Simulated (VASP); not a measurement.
# KI (P6_3/mmc) in VASP: a series of runs

Runs on KI. Level: PBE. Tasks: relaxation of cell and atoms, single point.

Everything below comes from runs of VASP 6.6.1. Logs are shortened: lines on timing, memory, paths and dates and some standing lists are left out, and cuts for length are marked.

### Step 1. The cell of the first run

It takes space group P6_3/mmc (No. 194, hexagonal). Conventional cell: a = 5.075 Å, b = 5.075 Å, c = 8.287 Å, α = 90.00°, β = 90.00°, γ = 120.00°. Within 4.7 Å of K (site symmetry -6m2) lie 6 I at 3.59 Å. I (site symmetry -3m) has 6 K at 3.59 Å and 2 I at 4.14 Å within 4.7 Å.

### Step 2. Relaxation of cell and atoms, PBE

Input file INCAR:

```
SYSTEM = KI
PREC     = Accurate       ! precision mode
ENCUT    = 600            ! plane-wave cutoff, eV
EDIFF    = 1E-7           ! SCF threshold, eV
ISMEAR   = 0              ! smearing method
SIGMA    = 0.02           ! smearing width, eV
LREAL    = .FALSE.        ! projectors in reciprocal space
LASPH    = .TRUE.         ! aspherical terms in the spheres
NELM     = 100            ! most SCF steps
ALGO     = Normal         ! electronic algorithm
ISIF     = 3              ! what is computed and relaxed
LWAVE    = .FALSE.        ! write WAVECAR
LCHARG   = .FALSE.        ! write CHGCAR
GGA      = PE             ! functional
IBRION   = 2              ! ionic algorithm
NSW      = 65             ! ionic steps
EDIFFG   = -0.01          ! ionic threshold
```

Input file KPOINTS:

```
Automatic mesh
0
G
  6 6 3
  0 0 0
```

Input file POSCAR:

```
KI
1.0
    5.0747965705      0.0000000000      0.0000000000
   -2.5373982853      4.3949027491      0.0000000000
    0.0000000000      0.0000000000      8.2870609512
K I
2 2
Direct
    0.0000000000      0.0000000000      0.0000000000
    0.3333333333      0.6666666667      0.5000000000
    0.6666666667      0.3333333333      0.2500000000
    0.6666666667      0.3333333333      0.7500000000
```

Potentials or basis: VASP PAW PBE potentials, release 64 (K_sv, I).

Launch:

```sh
$ cat potpaw_PBE.64/K_sv/POTCAR potpaw_PBE.64/I/POTCAR > POTCAR
$ mpirun -np 1 vasp_std > vasp.out
```

OUTCAR:

```text
SYSTEM = KI
   PREC = Accurate
   ENCUT = 600
   EDIFF = 1E-7
   ISMEAR = 0
   LREAL = .FALSE.
   LASPH = .TRUE.
   NELM = 100
   ISIF = 3
   GGA = PE
   IBRION = 2
   NSW = 65
   EDIFFG = -0.01

 ion  position               nearest neighbor table
   1  0.000  0.000  0.000-   3 3.59   4 3.59   3 3.59   4 3.59   3 3.59   4 3.59
   2  0.333  0.667  0.500-   3 3.59   4 3.59   3 3.59   4 3.59   3 3.59   4 3.59
   3  0.667  0.333  0.250-   2 3.59   2 3.59   1 3.59   1 3.59   1 3.59   2 3.59
   4  0.667  0.333  0.750-   2 3.59   2 3.59   1 3.59   1 3.59   1 3.59   2 3.59

  LATTYP: Found a hexagonal cell.
 ALAT       =     5.0747965705
 C/A-ratio  =     1.6329838716

  Lattice vectors:

 A1 = (   5.0747965705,   0.0000000000,   0.0000000000)
 A2 = (  -2.5373982853,   4.3949027491,   0.0000000000)
 A3 = (   0.0000000000,   0.0000000000,   8.2870609512)

Analysis of symmetry for initial positions (statically):
=====================================================================
 Subroutine PRICEL returns:
 Original cell was already a primitive cell.

 Routine SETGRP: Setting up the symmetry group for a
 hexagonal supercell.

 Subroutine GETGRP returns: Found 24 space group operations
 (whereof 12 operations were pure point group operations)
 out of a pool of 24 trial point group operations.

The static configuration has the point symmetry D_3h.
 The point group associated with its full space group is D_6h.

Analysis of symmetry for dynamics (positions and initial velocities):
=====================================================================
 Subroutine PRICEL returns:
 Original cell was already a primitive cell.

 Routine SETGRP: Setting up the symmetry group for a
 hexagonal supercell.

 Subroutine GETGRP returns: Found 24 space group operations
 (whereof 12 operations were pure point group operations)
 out of a pool of 24 trial point group operations.

The dynamic configuration has the point symmetry D_3h.
 The point group associated with its full space group is D_6h.

 Subroutine INISYM returns: Found 24 space group operations
 (whereof 12 operations are pure point group operations),
 and found     1 'primitive' translations

----------------------------------------------------------------------------------------

                                     Primitive cell

  volume of cell :     184.8283

  direct lattice vectors                    reciprocal lattice vectors
     5.074796571  0.000000000  0.000000000     0.197052234  0.113768160  0.000000000
    -2.537398285  4.394902749  0.000000000     0.000000000  0.227536320  0.000000000
     0.000000000  0.000000000  8.287060951     0.000000000  0.000000000  0.120670043

  length of vectors
     5.074796571  5.074796571  8.287060951     0.227536320  0.227536320  0.120670043

  position of ions in fractional coordinates (direct lattice)
     0.000000000  0.000000000  0.000000000
     0.333333333  0.666666667  0.500000000
     0.666666667  0.333333333  0.250000000
     0.666666667  0.333333333  0.750000000

  ion indices of the primitive-cell ions
   primitive index   ion index
                 1           1
                 2           2
                 3           3
                 4           4

----------------------------------------------------------------------------------------

 KPOINTS: Automatic mesh

Automatic generation of k-mesh.
 Grid dimensions read from file:
 generate k-points for:    6    6    3

 Generating k-lattice:

  Cartesian coordinates                     Fractional coordinates (reciprocal lattice)
     0.032842039  0.018961360  0.000000000     0.166666667  0.000000000  0.000000000
     0.000000000  0.037922720  0.000000000     0.000000000  0.166666667  0.000000000
     0.000000000  0.000000000  0.040223348     0.000000000  0.000000000  0.333333333

  Length of vectors
     0.037922720  0.037922720  0.040223348

  Shift w.r.t. Gamma in fractional coordinates (k-lattice)
     0.000000000  0.000000000  0.000000000

 Subroutine IBZKPT returns following result:
 ===========================================

 Found     14 irreducible k-points:

 Following reciprocal coordinates:
            Coordinates               Weight
  0.000000  0.000000  0.000000      1.000000
  0.166667  0.000000  0.000000      6.000000
  0.333333  0.000000  0.000000      6.000000
  0.500000  0.000000  0.000000      3.000000
  0.166667  0.166667  0.000000      6.000000
  0.333333  0.166667  0.000000     12.000000
  0.333333  0.333333  0.000000      2.000000
  0.000000  0.000000  0.333333      2.000000
  0.166667  0.000000  0.333333     12.000000
  0.333333  0.000000  0.333333     12.000000
  0.500000  0.000000  0.333333      6.000000
  0.166667  0.166667  0.333333     12.000000
  0.333333  0.166667  0.333333     24.000000
  0.333333  0.333333  0.333333      4.000000
   k-points           NKPTS =     14   k-points in BZ     NKDIM =     14   number of bands    NBANDS=     20
   number of dos      NEDOS =    301   number of ions     NIONS =      4
   total plane-waves  NPLWV = 123480
   dimension x,y,z NGX =    42 NGY =   42 NGZ =   70
   dimension x,y,z NGXF=    84 NGYF=   84 NGZF=  140
   ions per type =               2   2
   NGX,Y,Z   is equivalent  to a cutoff of  13.76, 13.76, 14.04 a.u.
   NGXF,Y,Z  is equivalent  to a cutoff of  27.52, 27.52, 28.09 a.u.
 SYSTEM =  KI
   PREC   = accura    normal or accurate (medium, high low for compatibility)
   ISTART =      0    job   : 0-new  1-cont  2-samecut
   ICHARG =      2    charge: 1-file 2-atom 10-const
   ISPIN  =      1    spin polarized calculation?
   LNONCOLLINEAR =      F non collinear calculations
   LSORBIT =      F    spin-orbit coupling
   LASPH  =      T    aspherical Exc in radial PAW
   ENCUT  =  600.0 eV  44.10 Ry    6.64 a.u.  10.14 10.14 16.55*2*pi/ulx,y,z
   NELM   =    100;   NELMIN=  2; NELMDL= -5     # of ELM steps
   EDIFF  = 0.1E-06   stopping-criterion for ELM
   LREAL  =      F    real-space projection
   EDIFFG = -.1E-01   stopping-criterion for IOM
   NSW    =     65    number of steps for IOM
   IBRION =      2    ionic relax: 0-MD 1-quasi-New 2-CG
   NFREE  =      1    steps in history (QN), initial steepest desc. (CG)
   ISIF   =      3    stress and relaxation
   ISYM   =      2    0-nonsym 1-usesym 2-fastsym
   POTIM  = 0.5000    time-step for ionic-motion
   TEBEG  =    0.0;   TEEND  =   0.0 temperature during run
   PSTRESS=    0.0 pullay stress
   NELECT =      32.0000    total number of electrons
   NUPDOWN=      -1.0000    fix difference up-down
   EMIN   =  10.00;   EMAX   =-10.00  energy-range for DOS
   EFERMI =   0.00;   METHOD = LEGACY
   ISMEAR =     0;   SIGMA  =   0.02  broadening in eV -4-tet -1-fermi 0-gaus
   EFERMI_NEDOS =   21; number of points for ismear=-14 and -15
   IALGO  =     38    algorithm
   IMIX   =      4    mixing-type and parameters
     AMIX     =   0.40;   BMIX     =  1.00
     AMIX_MAG =   1.60;   BMIX_MAG =  1.00
  volume/ion in A,a.u.               =      46.21       311.82
  Fermi-wavevector in a.u.,A,eV,Ry     =   0.912435  1.724252 11.327366  0.832538
  Thomas-Fermi vector in A             =   2.036831
   LORBIT       =      0    0 simple, 1 ext, 2 COOP (PROOUT), +10 PAW based schemes
   GGA     = PE    functional components
   LHFCALC =     F    Hartree Fock is set to
   AEXX    =    0.0000 exact exchange contribution
   IVDW    =     0    specifies the selected vdW correction
   LEPSILON=     F    determine dielectric tensor
   LRPA    =     F    only Hartree local field effects (RPA)
 conjugate gradient relaxation of ions
 non-spin polarized calculation
 Gauss-broadening in eV      SIGMA  =   0.02
  energy-cutoff  :      600.00
  volume of cell :      184.83
 maximum number of plane-waves:      6195
 NGX is ok and might be reduce to    42

--------------------------------------- Ionic step        1  -------------------------------------------

 number of electron      32.0000001 magnetization

 Free energy of the ion-electron system (eV)
  ---------------------------------------------------
  ext. energy  EPLUGINS =         0.00000000
  ---------------------------------------------------
  free energy    TOTEN  =       -10.93502522 eV

  energy without entropy =      -10.93502522  energy(sigma->0) =      -10.93502522

------------------------ aborting loop because EDIFF is reached ----------------------------------------

  FORCE on cell =-STRESS in cart. coord.  units (eV):
  Direction    XX          YY          ZZ          XY          YZ          ZX
  --------------------------------------------------------------------------------------
  -------------------------------------------------------------------------------------
  Total       -0.2387313     -0.2387313      1.7479406      0.0000000     -0.0000000      0.0000000
  in kB       -2.0694339     -2.0694339     15.1519600      0.0000000     -0.0000000      0.0000000
  external PRESSURE =       3.6710307 kB  Pullay stress =       0.0000000 kB
[... 23 lines left out ...]
  energy  without entropy=      -10.9350252221  energy(sigma->0) =      -10.93502522

--------------------------------------- Ionic step        2  -------------------------------------------

 number of electron      32.0000004 magnetization

 E-fermi :   0.0045     XC(G=0):  -6.8972

 val. band max:       -0.1714699233   @ k =   0.0000   0.0000   0.0000
 cond. band min:       3.0690572257   @ k =   0.0000   0.0000   0.0000
 fundamental gap:      3.2405271490
 Fermi energy:         0.0044532412

 k-point     1 :       0.0000    0.0000    0.0000
  band No.  band energies     occupation
      1     -29.3441      2.00000
      2     -29.3428      2.00000
      3     -12.9139      2.00000
      4     -12.8294      2.00000
      5     -12.8294      2.00000
      6     -12.8278      2.00000
[... 12 lines left out ...]
     19       5.4074      0.00000
[... 447 lines left out ...]
  energy  without entropy=      -10.9969326590  energy(sigma->0) =      -10.99693266

--------------------------------------- Ionic step        6  -------------------------------------------

 number of electron      31.9999999 magnetization

 Free energy of the ion-electron system (eV)
  ---------------------------------------------------
  ext. energy  EPLUGINS =         0.00000000
  ---------------------------------------------------
  free energy    TOTEN  =       -10.99935518 eV

  energy without entropy =      -10.99935518  energy(sigma->0) =      -10.99935518

 E-fermi :  -0.2516     XC(G=0):  -6.9126

 val. band max:       -0.4484606979   @ k =   0.5000   0.0000   0.0000
 cond. band min:       3.0782111550   @ k =   0.0000   0.0000   0.0000
 fundamental gap:      3.5266718530
 Fermi energy:        -0.2515565177

 k-point     1 :       0.0000    0.0000    0.0000
  band No.  band energies     occupation
      1     -29.3600      2.00000
      2     -29.3591      2.00000
      3     -12.9207      2.00000
      4     -12.8465      2.00000
      5     -12.8465      2.00000
      6     -12.8458      2.00000
[... 12 lines left out ...]
     19       5.1768      0.00000
[... 329 lines left out ...]
  FREE ENERGIE OF THE ION-ELECTRON SYSTEM (eV)
  ---------------------------------------------------
  free  energy   TOTEN  =       -10.9993551829 eV

  energy  without entropy=      -10.9993551829  energy(sigma->0) =      -10.99935518

 reached required accuracy - stopping structural energy minimisation
```

Run time: 4.6 min. Hardware: 1 thread of Intel Xeon Platinum 8488C (Sapphire Rapids), shared host; peak memory 0.39 GiB.

What came out:

```yaml
Free_energy: -10.9994 eV
Relaxed_volume: 46.89 Å³/atom
Relaxed_cell: a = 4.943 Å, b = 4.943 Å, c = 8.863 Å, α = 90.00°, β = 90.00°, γ = 120.00°
Space_group_after_relaxing_to_0.1_Å: P6_3/mmc (No. 194)
Energy_gained_by_relaxing: 16.1 meV/atom
Ionic_steps: 6
Pressure_after_relaxing: 0.0 GPa
Band_gap_on_the_k_mesh: 3.53 eV (least direct gap 3.54 eV)
```

The path:
| step | energy change (eV) | largest force (eV/Å) | pressure (GPa) | volume (Å³) |
| --- | --- | --- | --- | --- |
| 1 | 0.0000 | 0.0000 | 0.37 | 184.83 |
| 2 | -0.0313 | 0.0000 | 0.14 | 187.64 |
| 3 | -0.0562 | 0.0000 | -0.23 | 192.83 |
| 4 | -0.0566 | 0.0000 | -0.27 | 193.45 |
| 5 | -0.0619 | 0.0000 | -0.15 | 190.69 |
| 6 | -0.0643 | 0.0000 | -0.01 | 187.54 |

Final structure:
```
K I
1.0
     4.94288    0.00000    0.00000
    -2.47144    4.28066    0.00000
     0.00000    0.00000    8.86347
K I
2 2
Direct
  0.00000 0.00000 0.00000
  0.33333 0.66667 0.50000
  0.66667 0.33333 0.25000
  0.66667 0.33333 0.75000
```

Levels at points of the mesh, in eV from the valence-band top:
```tsv
k point	band 14	band 15	band 16	band 17	band 18	band 19
(0.00, 0.00, 0.00)	-0.15	-0.15	-0.01	3.53	5.60	5.63
(0.50, 0.00, 0.00)	-0.46	-0.42	0.00	4.57	5.36	6.06
```

Caveat: spin-orbit coupling is left out, which moves the levels of the heavy elements.

### Step 3. Single point, PBE

Input file INCAR:

```
  PREC = Accurate
  ENCUT = 520
  EDIFF = 1E-6
  ISMEAR = 0
  SIGMA = 0.02
  LREAL = F
  LASPH = T
  NELM = 80
  ALGO = Normal
  ISIF = 2
  LWAVE = F
  LCHARG = T
  GGA = PE
  LELF = T
  LVHAR = T
  NBANDS = 42
```

Input file KPOINTS:

```
Automatic mesh
0
Gamma
  6 6 2
```

Input file POSCAR:

```
KI
1.0
    5.0004606034      0.0000000000      0.0000000000
   -2.5002303017      4.3305259132      0.0000000000
    0.0000000000      0.0000000000     17.2112789476
K I
4 4
Direct
    0.0000000000      0.0000000000      0.0000000000
    0.3333333333      0.6666666667      0.2500000000
    0.0000000000      0.0000000000      0.5000000000
    0.6666666667      0.3333333333      0.7500000000
    0.6666666667      0.3333333333      0.1222786087
    0.6666666667      0.3333333333      0.3777213913
    0.3333333333      0.6666666667      0.6222786087
    0.3333333333      0.6666666667      0.8777213913
```

Potentials or basis: VASP PAW PBE potentials, release 64 (K_sv, I).

Launch:

```sh
$ cat potpaw_PBE.64/K_sv/POTCAR potpaw_PBE.64/I/POTCAR > POTCAR
$ mpirun -np 1 vasp_std > vasp.out
```

OUTCAR:

```text
PREC = Accurate
   ENCUT = 520
   EDIFF = 1E-6
   ISMEAR = 0
   LREAL = F
   LASPH = T
   NELM = 80
   ISIF = 2
   GGA = PE

 ion  position               nearest neighbor table
   1  0.000  0.000  0.000-   5 3.57   8 3.57   5 3.57   8 3.57   5 3.57   8 3.57
   2  0.333  0.667  0.250-   5 3.63   6 3.63   5 3.63   6 3.63   5 3.63   6 3.63
   3  0.000  0.000  0.500-   6 3.57   7 3.57   6 3.57   7 3.57   6 3.57   7 3.57
   4  0.667  0.333  0.750-   7 3.63   8 3.63   7 3.63   8 3.63   7 3.63   8 3.63
   5  0.667  0.333  0.122-   1 3.57   1 3.57   1 3.57   2 3.63   2 3.63   2 3.63
   6  0.667  0.333  0.378-   3 3.57   3 3.57   3 3.57   2 3.63   2 3.63   2 3.63
   7  0.333  0.667  0.622-   3 3.57   3 3.57   3 3.57   4 3.63   4 3.63   4 3.63
   8  0.333  0.667  0.878-   1 3.57   1 3.57   1 3.57   4 3.63   4 3.63   4 3.63

  LATTYP: Found a hexagonal cell.
 ALAT       =     5.0004606034
 C/A-ratio  =     3.4419387158

  Lattice vectors:

 A1 = (   5.0004606034,   0.0000000000,   0.0000000000)
 A2 = (  -2.5002303017,   4.3305259132,   0.0000000000)
 A3 = (   0.0000000000,   0.0000000000,  17.2112789476)

[... 184 lines left out ...]

 k-point     1 :       0.0000    0.0000    0.0000
  band No.  band energies     occupation
      1     -29.4147      2.00000
      2     -29.4147      2.00000
      3     -29.1864      2.00000
      4     -29.1864      2.00000
      5     -12.9360      2.00000
      6     -12.9254      2.00000
[... 619 lines left out ...]
     41       6.2321      0.00000
     42       6.2321      0.00000

------------------------ aborting loop because EDIFF is reached ----------------------------------------

  FORCE on cell =-STRESS in cart. coord.  units (eV):
  Direction    XX          YY          ZZ          XY          YZ          ZX
  --------------------------------------------------------------------------------------
  -------------------------------------------------------------------------------------
  Total        0.0363467      0.0363467      0.0866074      0.0000000      0.0000000      0.0000000
  in kB        0.1562469      0.1562469      0.3723077      0.0000000      0.0000000      0.0000000
  external PRESSURE =       0.2282672 kB  Pullay stress =       0.0000000 kB

 VOLUME and BASIS-vectors are now :
 -----------------------------------------------------------------------------
  energy-cutoff  :      520.00
  volume of cell :      372.70
      direct lattice vectors                 reciprocal lattice vectors
     5.000460603  0.000000000  0.000000000     0.199981578  0.115459418  0.000000000
    -2.500230302  4.330525913  0.000000000     0.000000000  0.230918835  0.000000000
     0.000000000  0.000000000 17.211278948     0.000000000  0.000000000  0.058101435

 POSITION                                       TOTAL-FORCE (eV/Angst)
 -----------------------------------------------------------------------------------
      0.00000      0.00000      0.00000         0.000000     -0.000000      0.000000
     -0.00000      2.88702      4.30282        -0.000000     -0.000000      0.000000
      0.00000      0.00000      8.60564         0.000000     -0.000000      0.000000
      2.50023      1.44351     12.90846        -0.000000     -0.000000     -0.000000
      2.50023      1.44351      2.10457        -0.000000      0.000000      0.009879
      2.50023      1.44351      6.50107         0.000000      0.000000     -0.009879
     -0.00000      2.88702     10.71021         0.000000     -0.000000      0.009879
     -0.00000      2.88702     15.10671         0.000000     -0.000000     -0.009879
 -----------------------------------------------------------------------------------
    total drift:                               -0.000000      0.000000     -0.000000

  FREE ENERGIE OF THE ION-ELECTRON SYSTEM (eV)
  ---------------------------------------------------
  free  energy   TOTEN  =       -22.1224995691 eV

  energy  without entropy=      -22.1224995691  energy(sigma->0) =      -22.12249957
```

stdout:

```text
POSCAR found type information on POSCAR K I
 POSCAR found :  2 types and       8 ions
 scaLAPACK will be used
 LDA part: xc-table for (Slater+PW92), standard interpolation
 POSCAR, INCAR and KPOINTS ok, starting setup
 FFT: planning ... GRIDC
 FFT: planning ... GRID_SOFT
 FFT: planning ... GRID
 WAVECAR not read
 entering main loop
```

It took 3.7 min on 1 thread of Intel Xeon Platinum 8488C (Sapphire Rapids), shared host; peak memory 0.55 GiB.

What came out:

| Item | Value |
| --- | --- |
| Free energy | -22.1225 eV |
| Pressure | 0.0 GPa |
| Largest force | 0.010 eV/Å |
| Band gap on the k mesh | 3.68 eV |

Forces on the atoms (eV/Å):
```
K    0.000  0.000  0.000
K    0.000  0.000  0.000
K    0.000  0.000  0.000
K    0.000  0.000  0.000
I    0.000  0.000  0.010
I    0.000  0.000 -0.010
I    0.000  0.000  0.010
I    0.000  0.000 -0.010
```

Caveat: spin-orbit coupling is left out, which moves the levels of the heavy elements. A k mesh can miss the band edges.
